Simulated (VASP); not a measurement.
# BaTi2Cr2 (I4/mmm) in VASP: notebook, part 2 of 2

VASP 6.6.1.

## (3) Single point, LDA, non-collinear spin, zero start, spin-orbit coupling

Input file INCAR:

```
ALGO = Normal ; EDIFF = 1E-6
ENCUT = 520 ; GGA_COMPAT = F
ISIF = 2 ; ISMEAR = -1
LASPH = T ; LCHARG = F
LMAXMIX = 4 ; LORBIT = 11
LORBMOM = T ; LREAL = F
LSORBIT = T ; LWAVE = F
MAGMOM = 0 0 0 0 0 0 0 0 0 0 0 0 0 0 0 ; NBANDS = 73
NELM = 150 ; PREC = Accurate
SIGMA = 0.1
```

Input file KPOINTS:

```
k-points
0
Gamma
  5 5 5
```

Input file POSCAR:

```
BaTi2Cr2
1.0
    0.0000000000      3.9570900400      0.0000000000
    3.9570900400      0.0000000000      0.0000000000
    1.9785450200      1.9785450200     -6.4012327700
Ba Ti Cr
1 2 2
Direct
    0.0000000000      0.0000000000      0.0000000000
    0.3570000000      0.3570000000      0.2860000000
    0.6430000000      0.6430000000      0.7140000000
    0.7500000000      0.2500000000      0.5000000000
    0.2500000000      0.7500000000      0.5000000000
```

Potentials or basis: VASP PAW LDA potentials, release 64 (Ba_sv, Ti_sv, Cr_pv).

Run with:

```console
cat potpaw_LDA.64/Ba_sv/POTCAR potpaw_LDA.64/Ti_sv/POTCAR potpaw_LDA.64/Cr_pv/POTCAR > POTCAR
mpirun -np 1 vasp_ncl > vasp.out
```

OUTCAR:

```text
EDIFF = 1E-6
   ENCUT = 520
   ISIF = 2
   ISMEAR = -1
   LASPH = T
   LORBIT = 11
   LREAL = F
   LSORBIT = T
   NELM = 150
   PREC = Accurate

 ion  position               nearest neighbor table
   1  0.000  0.000  0.000-   3 3.34   3 3.34   3 3.34   2 3.34   3 3.34   2 3.34   2 3.34   2 3.34
                             4 3.76   5 3.76   5 3.76   4 3.76   5 3.76   4 3.76   5 3.76   4 3.76
   2  0.357  0.357  0.286-   4 2.41   5 2.41   5 2.41   4 2.41   1 3.34   1 3.34   1 3.34   1 3.34

   3  0.643  0.643  0.714-   5 2.41   4 2.41   4 2.41   5 2.41   1 3.34   1 3.34   1 3.34   1 3.34

   4  0.750  0.250  0.500-   2 2.41   2 2.41   3 2.41   3 2.41   5 2.80   5 2.80   5 2.80   5 2.80
                             1 3.76   1 3.76   1 3.76   1 3.76
   5  0.250  0.750  0.500-   2 2.41   2 2.41   3 2.41   3 2.41   4 2.80   4 2.80   4 2.80   4 2.80
                             1 3.76   1 3.76   1 3.76   1 3.76

  LATTYP: Found a body centered tetragonal cell.
 ALAT       =     3.9570900400
 C/A-ratio  =     3.2353232832

  Lattice vectors:

 A1 = (  -1.9785450200,   1.9785450200,   6.4012327700)
 A2 = (   1.9785450200,  -1.9785450200,   6.4012327700)
 A3 = (   1.9785450200,   1.9785450200,  -6.4012327700)

Analysis of symmetry for initial positions (statically):
=====================================================================
 Subroutine PRICEL returns:
 Original cell was already a primitive cell.

 Routine SETGRP: Setting up the symmetry group for a
 body centered tetragonal supercell.

 Subroutine GETGRP returns: Found 16 space group operations
 (whereof 16 operations were pure point group operations)
 out of a pool of 16 trial point group operations.

The static configuration has the point symmetry D_4h.

Analysis of symmetry for dynamics (positions and initial velocities):
=====================================================================
 Subroutine PRICEL returns:
 Original cell was already a primitive cell.

 Routine SETGRP: Setting up the symmetry group for a
 body centered tetragonal supercell.

 Subroutine GETGRP returns: Found 16 space group operations
 (whereof 16 operations were pure point group operations)
 out of a pool of 16 trial point group operations.

The dynamic configuration has the point symmetry D_4h.

Analysis of structural, dynamic, and magnetic symmetry:
=====================================================================
 Subroutine PRICEL returns:
 Original cell was already a primitive cell.

 Routine SETGRP: Setting up the symmetry group for a
 body centered tetragonal supercell.

 Subroutine GETGRP returns: Found 16 space group operations
 (whereof 16 operations were pure point group operations)
 out of a pool of 16 trial point group operations.

The overall configuration has the point symmetry D_4h.

 Subroutine INISYM returns: Found 16 space group operations
 (whereof 16 operations are pure point group operations),
 and found     1 'primitive' translations

----------------------------------------------------------------------------------------

                                     Primitive cell

  volume of cell :     100.2341

  direct lattice vectors                    reciprocal lattice vectors
     0.000000000  3.957090040  0.000000000     0.000000000  0.252710954  0.078109954
[... 1470 lines left out ...]
  energy-cutoff  :      520.00
  volume of cell :      100.23
      direct lattice vectors                 reciprocal lattice vectors
     0.000000000  3.957090040  0.000000000     0.000000000  0.252710954  0.078109954
     3.957090040  0.000000000  0.000000000     0.252710954  0.000000000  0.078109954
     1.978545020  1.978545020 -6.401232770     0.000000000  0.000000000 -0.156219909

 POSITION                                       TOTAL-FORCE (eV/Angst)
 -----------------------------------------------------------------------------------
      0.00000      0.00000      0.00000        -0.000000     -0.000000      0.000000
      1.97855      1.97855     -1.83075        -0.000000     -0.000000      0.011076
      3.95709      3.95709     -4.57048         0.000000      0.000000     -0.011076
      1.97855      3.95709     -3.20062         0.000000      0.000000      0.000000
      3.95709      1.97855     -3.20062        -0.000000     -0.000000     -0.000000
 -----------------------------------------------------------------------------------
    total drift:                                0.000000      0.000000      0.000000

  FREE ENERGIE OF THE ION-ELECTRON SYSTEM (eV)
  ---------------------------------------------------
  free  energy   TOTEN  =       -36.7108923855 eV

  energy  without entropy=      -36.4342170875  energy(sigma->0) =      -36.57255474

 orbital moment (x)

 # of ion     p       d       tot
 ----------------------------------------
  1         0.000  -0.000  -0.000
  2        -0.000   0.000  -0.000
  3        -0.000   0.000  -0.000
  4        -0.000  -0.000  -0.000
  5        -0.000  -0.000  -0.000
 ----------------------------------------
           -0.000  -0.000  -0.000

 orbital moment (y)

 # of ion     p       d       tot
 ----------------------------------------
  1         0.000   0.000   0.000
  2        -0.000   0.000   0.000
  3        -0.000   0.000   0.000
  4         0.000  -0.000  -0.000
  5         0.000  -0.000  -0.000
 ----------------------------------------
           -0.000   0.000   0.000

 orbital moment (z)

 # of ion     p       d       tot
 ----------------------------------------
  1         0.000   0.000   0.000
  2         0.000  -0.000  -0.000
  3         0.000   0.000   0.000
  4         0.000  -0.000  -0.000
  5         0.000  -0.000  -0.000
 ----------------------------------------
            0.000  -0.000  -0.000

 Spin-Orbit-Coupling matrix elements

 Ion:    1  E_soc:     -0.4362859
 l=   1
     0.0000000    -0.0720674    -0.0728488
    -0.0720674     0.0000000    -0.0720674
    -0.0728488    -0.0720674     0.0000000
 l=   2
     0.0000000    -0.0000939     0.0000000    -0.0000939    -0.0002403
    -0.0000939     0.0000000    -0.0002613    -0.0000839    -0.0000624
     0.0000000    -0.0002613     0.0000000    -0.0002613     0.0000000
    -0.0000939    -0.0000839    -0.0002613     0.0000000    -0.0000624
    -0.0002403    -0.0000624     0.0000000    -0.0000624     0.0000000
 l=   3
     0.0000000     0.0000000     0.0000000     0.0000000     0.0000000     0.0000000     0.0000000
     0.0000000     0.0000000     0.0000000     0.0000000     0.0000000     0.0000000     0.0000000
     0.0000000     0.0000000     0.0000000     0.0000000     0.0000000     0.0000000     0.0000000
     0.0000000     0.0000000     0.0000000     0.0000000     0.0000000     0.0000000     0.0000000
[... 69 lines left out ...]
 l=   2
     0.0000000    -0.0001208     0.0000000    -0.0001208    -0.0004216
    -0.0001208     0.0000000    -0.0005302    -0.0001606    -0.0001939
     0.0000000    -0.0005302     0.0000000    -0.0005302     0.0000000
    -0.0001208    -0.0001606    -0.0005302     0.0000000    -0.0001939
    -0.0004216    -0.0001939     0.0000000    -0.0001939     0.0000000
 l=   3
     0.0000000     0.0000000     0.0000000     0.0000000     0.0000000     0.0000000     0.0000000
     0.0000000     0.0000000     0.0000000     0.0000000     0.0000000     0.0000000     0.0000000
     0.0000000     0.0000000     0.0000000     0.0000000     0.0000000     0.0000000     0.0000000
     0.0000000     0.0000000     0.0000000     0.0000000     0.0000000     0.0000000     0.0000000
     0.0000000     0.0000000     0.0000000     0.0000000     0.0000000     0.0000000     0.0000000
     0.0000000     0.0000000     0.0000000     0.0000000     0.0000000     0.0000000     0.0000000
     0.0000000     0.0000000     0.0000000     0.0000000     0.0000000     0.0000000     0.0000000

 total charge

# of ion       s       p       d       tot
------------------------------------------
    1        2.058   5.509   0.553   8.120
    2        2.310   6.054   2.169  10.533
    3        2.310   6.054   2.169  10.533
    4        0.431   6.223   4.337  10.992
    5        0.431   6.223   4.337  10.992
--------------------------------------------------
tot          7.541  30.064  13.564  51.168

 magnetization (x)

# of ion       s       p       d       tot
------------------------------------------
    1        0.000   0.000  -0.000  -0.000
    2        0.000   0.000   0.000   0.000
    3        0.000   0.000   0.000   0.000
    4       -0.000   0.000   0.000  -0.000
    5        0.000   0.000   0.000   0.000
--------------------------------------------------
tot          0.000   0.000  -0.000  -0.000

 magnetization (y)

# of ion       s       p       d       tot
------------------------------------------
    1        0.000   0.000   0.000   0.000
    2        0.000   0.000   0.000   0.000
    3        0.000   0.000   0.000   0.000
    4        0.000   0.000   0.000   0.000
    5        0.000   0.000   0.000   0.000
--------------------------------------------------
tot          0.000   0.000   0.000   0.000

 magnetization (z)

# of ion       s       p       d       tot
------------------------------------------
    1       -0.000   0.000  -0.000  -0.000
    2        0.000   0.000   0.000   0.000
    3        0.000   0.000   0.000   0.000
    4        0.000   0.000   0.000   0.000
    5        0.000   0.000   0.000   0.000
--------------------------------------------------
tot         -0.000   0.000  -0.000  -0.000
```

stdout:

```text
POSCAR found type information on POSCAR BaTiCr
 POSCAR found :  3 types and       5 ions
 scaLAPACK will be used
 LDA part: xc-table for (Slater(with rela. corr.)+CA(PZ))
 , standard interpolation
 POSCAR, INCAR and KPOINTS ok, starting setup
 FFT: planning ... GRIDC
 FFT: planning ... GRID_SOFT
 FFT: planning ... GRID
 WAVECAR not read
 entering main loop
```

Run time: 4.5 min. Hardware: 1 thread of Intel Xeon Platinum 8488C (Sapphire Rapids), shared host; peak memory 0.45 GiB.

What came out:

| Quantity | Value |
| --- | --- |
| Free energy | -36.7109 eV |
| Pressure | -2.5 GPa |
| Largest force | 0.011 eV/Å |
| Net moment | 0.00 μB per cell |
| Valence electrons inside the program's atomic spheres | Ba 8.12; Ti 10.53; Cr 10.99 |

Forces in eV/Å, atoms in the order of the input:
```
Ba   0.000  0.000  0.000
Ti   0.000  0.000  0.011
Ti   0.000  0.000 -0.011
Cr   0.000  0.000  0.000
Cr   0.000  0.000  0.000
```

Stress tensor (GPa, compression positive):
```
-3.43  0.00  0.00
 0.00 -3.43  0.00
 0.00  0.00 -0.79
```

Moments on the atoms (μB; x, y, z):
```
Ba  0.00 0.00 0.00
Ti  0.00 0.00 0.00
Ti  0.00 0.00 0.00
Cr  0.00 0.00 0.00
Cr  0.00 0.00 0.00
```

## (4) Single point, LDA

Input file INCAR:

```
PREC = Accurate
ENCUT = 520
EDIFF = 1E-7
ISMEAR = 0
SIGMA = 0.005
LREAL = False
LASPH = True
NELM = 100
ALGO = Normal
ISIF = 2
LWAVE = False
LCHARG = False
GGA = CA
NBANDS = 37
```

Input file KPOINTS:

```
Automatic mesh
0
Gamma
  5 5 5
```

POSCAR is that of step 3.

Run with:

```console
cat potpaw_LDA.64/Ba_sv/POTCAR potpaw_LDA.64/Ti_sv/POTCAR potpaw_LDA.64/Cr_pv/POTCAR > POTCAR
mpirun -np 1 vasp_std > vasp.out
```

It took 56 s on 1 thread of Intel Xeon Platinum 8488C (Sapphire Rapids), shared host; peak memory 0.22 GiB.

Results (log left out):

* Free energy: -36.3285 eV
* Pressure: -2.8 GPa
* Largest force: 0.111 eV/Å
* Band gap on the k mesh: zero (bands 29 and 30 overlap by 0.57 eV)

Forces on the atoms (eV/Å):
```
Ba   0.000  0.000  0.000
Ti   0.000  0.000 -0.111
Ti   0.000  0.000  0.111
Cr   0.000  0.000  0.000
Cr   0.000  0.000  0.000
```

Stress tensor (GPa, compression positive):
```
-3.59  0.00  0.00
 0.00 -3.59  0.00
 0.00  0.00 -1.11
```

Levels at points of the mesh, in eV from the Fermi level:
```
           k point  band 25  band 26  band 27  band 28  band 29  band 30  band 31  band 32  band 33  band 34
(0.00, 0.00, 0.00)    -0.98    -0.91    -0.91    -0.51     0.16     0.16     1.40     1.73     1.83     1.83
```

Caveat: spin-orbit coupling is left out, which moves the levels of the heavy elements; the run has no spin polarisation.

## (5) Overview

| spin | smearing | gap on the mesh (eV) | pressure (GPa) | largest force (eV/Å) |
| --- | --- | --- | --- | --- |
| off | fermi-dirac 0.1 eV | none | -2.5 | - |
| non-collinear, zero start, SOC | fermi-dirac 0.1 eV | - | -2.5 | 0.01 |
| off | gaussian 0.005 eV | none | -2.8 | 0.11 |

Alike in all rows: task single point; level LDA; potentials or basis VASP PAW LDA potentials, release 64 (Ba_sv, Ti_sv, Cr_pv); cell as given; k mesh 5 × 5 × 5; cutoff (eV) 520.

Caveats: spin-orbit coupling is left out, which moves the levels of the heavy elements (at least some runs).

Total energies depend on the potentials used, so only differences within one code and one set of settings carry meaning.
